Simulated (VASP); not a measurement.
# Ge in VASP: single point with PBE+D3(BJ)

Aim: the single point of Ge with PBE+D3(BJ).

Program: VASP 6.6.1. These are calculated values, not measurements. Logs are shortened: lines on timing, memory, paths and dates and some standing lists are left out, and cuts for length are marked.

### Step 1. The cell of the first run

The cell holds a slab with vacuum, 2 atoms: a = 4.095 Å, b = 4.095 Å, c = 28.000 Å, α = 90.00°, β = 90.00°, γ = 120.00°.

### Step 2. Single point, PBE+D3(BJ)

File INCAR:

```
PREC = Accurate ; ENCUT = 410
EDIFF = 1E-6 ; ISMEAR = -5
SIGMA = 0.1 ; LREAL = F
LASPH = T ; NELM = 120
ALGO = Normal ; ISIF = 2
LWAVE = F ; LCHARG = T
LDIPOL = T ; IDIPOL = 3
DIPOL = 0.5 0.5 0.500 ; GGA = PE
IVDW = 12 ; LELF = T
LVHAR = T ; LVACPOTAV = T
NBANDS = 21 ; GGA_COMPAT = F
NELMDL = -8
```

File KPOINTS:

```
regular mesh
0
Gamma
  12 12 1
```

File POSCAR:

```
Ge
1.0
    4.0950000000      0.0000000000      0.0000000000
   -2.0475000000      3.5463740285      0.0000000000
    0.0000000000      0.0000000000     28.0000000000
Ge
2
Direct
    0.3333333333      0.6666666667      0.5052321429
    0.6666666667      0.3333333333      0.4947678571
```

Potentials or basis: VASP PAW PBE potentials, release 64 (Ge_d).

Command:

```
$ cat potpaw_PBE.64/Ge_d/POTCAR > POTCAR
$ mpirun -np 1 vasp_std > vasp.out
```

OUTCAR:

```text
PREC = Accurate
   ENCUT = 410
   EDIFF = 1E-6
   ISMEAR = -5
   LREAL = F
   LASPH = T
   NELM = 120
   ISIF = 2
   GGA = PE
   IVDW = 12
   NELMDL = -8
 IVDW          = 12

 ion  position               nearest neighbor table
   1  0.333  0.667  0.505-   2 2.38   2 2.38   2 2.38
   2  0.667  0.333  0.495-   1 2.38   1 2.38   1 2.38

  LATTYP: Found a hexagonal cell.
 ALAT       =     4.0950000000
 C/A-ratio  =     6.8376068376

  Lattice vectors:

 A1 = (   4.0950000000,   0.0000000000,   0.0000000000)
 A2 = (  -2.0475000000,   3.5463740285,   0.0000000000)
 A3 = (   0.0000000000,   0.0000000000,  28.0000000000)

Analysis of symmetry for initial positions (statically):
=====================================================================
 Subroutine PRICEL returns:
 Original cell was already a primitive cell.

 Routine SETGRP: Setting up the symmetry group for a
 hexagonal supercell.

 Subroutine GETGRP returns: Found 12 space group operations
 (whereof 12 operations were pure point group operations)
 out of a pool of 24 trial point group operations.

The static configuration has the point symmetry D_3d.

Analysis of symmetry for dynamics (positions and initial velocities):
=====================================================================
 Subroutine PRICEL returns:
 Original cell was already a primitive cell.

 Routine SETGRP: Setting up the symmetry group for a
 hexagonal supercell.

 Subroutine GETGRP returns: Found 12 space group operations
 (whereof 12 operations were pure point group operations)
 out of a pool of 24 trial point group operations.

The dynamic configuration has the point symmetry D_3d.

 Subroutine INISYM returns: Found 12 space group operations
 (whereof 12 operations are pure point group operations),
 and found     1 'primitive' translations

----------------------------------------------------------------------------------------

                                     Primitive cell

  volume of cell :     406.6272

  direct lattice vectors                    reciprocal lattice vectors
     4.095000000  0.000000000  0.000000000     0.244200244  0.140989077  0.000000000
    -2.047500000  3.546374028  0.000000000     0.000000000  0.281978153  0.000000000
     0.000000000  0.000000000 28.000000000     0.000000000  0.000000000  0.035714286

  length of vectors
     4.095000000  4.095000000 28.000000000     0.281978153  0.281978153  0.035714286

  position of ions in fractional coordinates (direct lattice)
     0.333333333  0.666666667  0.505232143
     0.666666667  0.333333333  0.494767857

  ion indices of the primitive-cell ions
   primitive index   ion index
                 1           1
                 2           2

----------------------------------------------------------------------------------------

 KPOINTS: regular mesh

Automatic generation of k-mesh.
 Grid dimensions read from file:
 generate k-points for:   12   12    1

 Generating k-lattice:

  Cartesian coordinates                     Fractional coordinates (reciprocal lattice)
     0.020350020  0.011749090  0.000000000     0.083333333  0.000000000  0.000000000
     0.000000000  0.023498179  0.000000000     0.000000000  0.083333333  0.000000000
     0.000000000  0.000000000  0.035714286     0.000000000  0.000000000  1.000000000

  Length of vectors
     0.023498179  0.023498179  0.035714286

  Shift w.r.t. Gamma in fractional coordinates (k-lattice)
     0.000000000  0.000000000  0.000000000

 TETIRR: Found     76 inequivalent tetrahedra from      864

 Subroutine IBZKPT returns following result:
 ===========================================

 Found     19 irreducible k-points:

 Following reciprocal coordinates:
            Coordinates               Weight
  0.000000  0.000000  0.000000      1.000000
  0.083333 -0.000000  0.000000      6.000000
  0.166667  0.000000  0.000000      6.000000
  0.250000  0.000000  0.000000      6.000000
  0.333333 -0.000000  0.000000      6.000000
  0.416667 -0.000000  0.000000      6.000000
[... 11 lines left out ...]
  0.333333  0.250000  0.000000     12.000000
  0.333333  0.333333  0.000000      2.000000
   k-points           NKPTS =     19   k-points in BZ     NKDIM =     19   number of bands    NBANDS=     21
   number of dos      NEDOS =    301   number of ions     NIONS =      2
   total plane-waves  NPLWV = 150528
   dimension x,y,z NGX =    28 NGY =   28 NGZ =  192
   dimension x,y,z NGXF=    56 NGYF=   56 NGZF=  384
   ions per type =               2
   NGX,Y,Z   is equivalent  to a cutoff of  11.37, 11.37, 11.40 a.u.
   NGXF,Y,Z  is equivalent  to a cutoff of  22.73, 22.73, 22.80 a.u.
 SYSTEM =  unknown system
   PREC   = accura    normal or accurate (medium, high low for compatibility)
   ISTART =      0    job   : 0-new  1-cont  2-samecut
   ICHARG =      2    charge: 1-file 2-atom 10-const
   ISPIN  =      1    spin polarized calculation?
   LNONCOLLINEAR =      F non collinear calculations
   LSORBIT =      F    spin-orbit coupling
   LASPH  =      T    aspherical Exc in radial PAW
   ENCUT  =  410.0 eV  30.13 Ry    5.49 a.u.   6.76  6.76 46.23*2*pi/ulx,y,z
   NELM   =    120;   NELMIN=  2; NELMDL= -8     # of ELM steps
   EDIFF  = 0.1E-05   stopping-criterion for ELM
   LREAL  =      F    real-space projection
   EDIFFG = 0.1E-04   stopping-criterion for IOM
   NSW    =      0    number of steps for IOM
   IBRION =     -1    ionic relax: 0-MD 1-quasi-New 2-CG
   NFREE  =      0    steps in history (QN), initial steepest desc. (CG)
   ISIF   =      2    stress and relaxation
   ISYM   =      2    0-nonsym 1-usesym 2-fastsym
   POTIM  = 0.5000    time-step for ionic-motion
   TEBEG  =    0.0;   TEEND  =   0.0 temperature during run
   PSTRESS=    0.0 pullay stress
   NELECT =      28.0000    total number of electrons
   NUPDOWN=      -1.0000    fix difference up-down
   EMIN   =  10.00;   EMAX   =-10.00  energy-range for DOS
   EFERMI =   0.00;   METHOD = LEGACY
   ISMEAR =    -5;   SIGMA  =   0.10  broadening in eV -4-tet -1-fermi 0-gaus
   EFERMI_NEDOS =   21; number of points for ismear=-14 and -15
   IALGO  =     38    algorithm
   IMIX   =      4    mixing-type and parameters
     AMIX     =   0.40;   BMIX     =  1.00
     AMIX_MAG =   1.60;   BMIX_MAG =  1.00
  volume/ion in A,a.u.               =     203.31      1372.03
  Fermi-wavevector in a.u.,A,eV,Ry     =   0.671010  1.268024  6.126075  0.450254
  Thomas-Fermi vector in A             =   1.746700
   LORBIT       =      0    0 simple, 1 ext, 2 COOP (PROOUT), +10 PAW based schemes
   GGA     = PE    functional components
   LHFCALC =     F    Hartree Fock is set to
   AEXX    =    0.0000 exact exchange contribution
   IVDW    =    12    specifies the selected vdW correction
   LEPSILON=     F    determine dielectric tensor
   LRPA    =     F    only Hartree local field effects (RPA)
 non-spin polarized calculation
 Fermi weights with tetrahedron method with Bloechl corrections
  energy-cutoff  :      410.00
  volume of cell :      406.63
 maximum number of plane-waves:      7706
 NGX is ok and might be reduce to    28

 dipolmoment           0.000000      0.000000     -0.000000 electrons x Angstroem

 number of electron      28.0000016 magnetization

 dipolmoment           0.000000      0.000000      0.000000 electrons x Angstroem

 Free energy of the ion-electron system (eV)
  ---------------------------------------------------
  ext. energy  EPLUGINS =         0.00000000
  ---------------------------------------------------
  free energy    TOTEN  =        -7.92141766 eV

  energy without entropy =       -7.92141766  energy(sigma->0) =       -7.92141766

 E-fermi :  -3.6017     XC(G=0):  -1.6071

 val. band max:       -3.8668905805   @ k =   0.3333   0.2500   0.0000
 cond. band min:      -3.3263241124   @ k =   0.3333   0.3333   0.0000
 fundamental gap:      0.5405664680
 Fermi energy:        -3.6017092586

 k-point     1 :       0.0000    0.0000    0.0000
  band No.  band energies     occupation
      1     -28.4497      2.00000
      2     -28.4348      2.00000
      3     -28.4348      2.00000
      4     -28.3980      2.00000
      5     -28.3980      2.00000
      6     -28.2428      2.00000
[... 13 lines left out ...]
     20       1.0861      0.00000
     21       1.5320      0.00000

 k-point     2 :       0.0833   -0.0000    0.0000
  band No.  band energies     occupation
      1     -28.4517      2.00000
      2     -28.4456      2.00000
      3     -28.4436      2.00000
      4     -28.3938      2.00000
      5     -28.3917      2.00000
      6     -28.2506      2.00000
[... 13 lines left out ...]
     20       1.1619      0.00000
     21       1.5381      0.00000

 k-point     3 :       0.1667    0.0000    0.0000
  band No.  band energies     occupation
      1     -28.4679      2.00000
      2     -28.4666      2.00000
      3     -28.4496      2.00000
      4     -28.3897      2.00000
      5     -28.3794      2.00000
      6     -28.2636      2.00000
[... 13 lines left out ...]
     20       1.1616      0.00000
     21       1.4582      0.00000

 k-point     4 :       0.2500    0.0000    0.0000
  band No.  band energies     occupation
      1     -28.4898      2.00000
      2     -28.4880      2.00000
      3     -28.4511      2.00000
      4     -28.3896      2.00000
      5     -28.3656      2.00000
      6     -28.2778      2.00000
[... 13 lines left out ...]
     20       1.8540      0.00000
     21       2.0752      0.00000

 k-point     5 :       0.3333   -0.0000    0.0000
  band No.  band energies     occupation
      1     -28.5084      2.00000
      2     -28.5056      2.00000
      3     -28.4518      2.00000
      4     -28.3916      2.00000
      5     -28.3514      2.00000
      6     -28.2921      2.00000
[... 13 lines left out ...]
     20       2.8270      0.00000
     21       2.8289      0.00000
[... 262 lines left out ...]
     20       3.7584      0.00000
     21       3.9849      0.00000

 k-point    17 :       0.2500    0.2500    0.0000
  band No.  band energies     occupation
      1     -28.5569      2.00000
      2     -28.4775      2.00000
      3     -28.4567      2.00000
      4     -28.3953      2.00000
      5     -28.3360      2.00000
      6     -28.3010      2.00000
[... 13 lines left out ...]
     20       3.1719      0.00000
     21       3.3397      0.00000

 k-point    18 :       0.3333    0.2500    0.0000
  band No.  band energies     occupation
      1     -28.5670      2.00000
      2     -28.4741      2.00000
      3     -28.4585      2.00000
      4     -28.3974      2.00000
      5     -28.3256      2.00000
      6     -28.3104      2.00000
[... 13 lines left out ...]
     20       3.7372      0.00000
     21       3.9432      0.00000

 k-point    19 :       0.3333    0.3333    0.0000
  band No.  band energies     occupation
      1     -28.5720      2.00000
      2     -28.4648      2.00000
      3     -28.4648      2.00000
      4     -28.3984      2.00000
      5     -28.3174      2.00000
      6     -28.3174      2.00000
[... 13 lines left out ...]
     20       3.5231      0.00000
     21       3.5231      0.00000

------------------------ aborting loop because EDIFF is reached ----------------------------------------

 Edisp (eV)   -0.29784

 E8    (eV) :    -0.1425

  FORCE on cell =-STRESS in cart. coord.  units (eV):
  Direction    XX          YY          ZZ          XY          YZ          ZX
  --------------------------------------------------------------------------------------
  -------------------------------------------------------------------------------------
  Total      -0.47516    -0.47516     0.05148    -0.00000     0.00000    -0.00000
  in kB      -1.87220    -1.87220     0.20285    -0.00000     0.00000    -0.00000
  external pressure =       -1.18 kB  Pullay stress =        0.00 kB

 VOLUME and BASIS-vectors are now :
 -----------------------------------------------------------------------------
  energy-cutoff  :      410.00
  volume of cell :      406.63
      direct lattice vectors                 reciprocal lattice vectors
     4.095000000  0.000000000  0.000000000     0.244200244  0.140989077  0.000000000
    -2.047500000  3.546374028  0.000000000     0.000000000  0.281978153  0.000000000
     0.000000000  0.000000000 28.000000000     0.000000000  0.000000000  0.035714286

 POSITION                                       TOTAL-FORCE (eV/Angst)
 -----------------------------------------------------------------------------------
     -0.00000      2.36425     14.14650         0.000000      0.000000      0.548235
      2.04750      1.18212     13.85350        -0.000000     -0.000000     -0.548235
 -----------------------------------------------------------------------------------
    total drift:                                0.000000     -0.000000      0.000000

  FREE ENERGIE OF THE ION-ELECTRON SYSTEM (eV)
  ---------------------------------------------------
  free  energy   TOTEN  =        -8.2192604913 eV

  energy  without entropy=       -8.2192604913  energy(sigma->0) =       -8.21926049

 vacuum level on the upper side and lower side of the slab         1.069         1.069
```

Run time: 4.2 min. Hardware: 1 thread of Intel Xeon (Emerald Rapids), shared host; peak memory 0.41 GiB.

What came out:

| Property | Result |
| --- | --- |
| Free energy | -8.2193 eV |
| Largest force | 0.548 eV/Å |
| Band gap on the k mesh | zero (bands 14 and 15 overlap by 1.05 eV) |
| Dispersion energy per atom | -0.149 eV |

Forces in eV/Å, atoms in the order of the input:
```
Ge   0.000  0.000  0.548
Ge   0.000  0.000 -0.548
```

Caveat: tetrahedron occupations give inexact forces and stress in metals.

The gap in the log of VASP goes by the Fermi energy; the results here count the filled bands.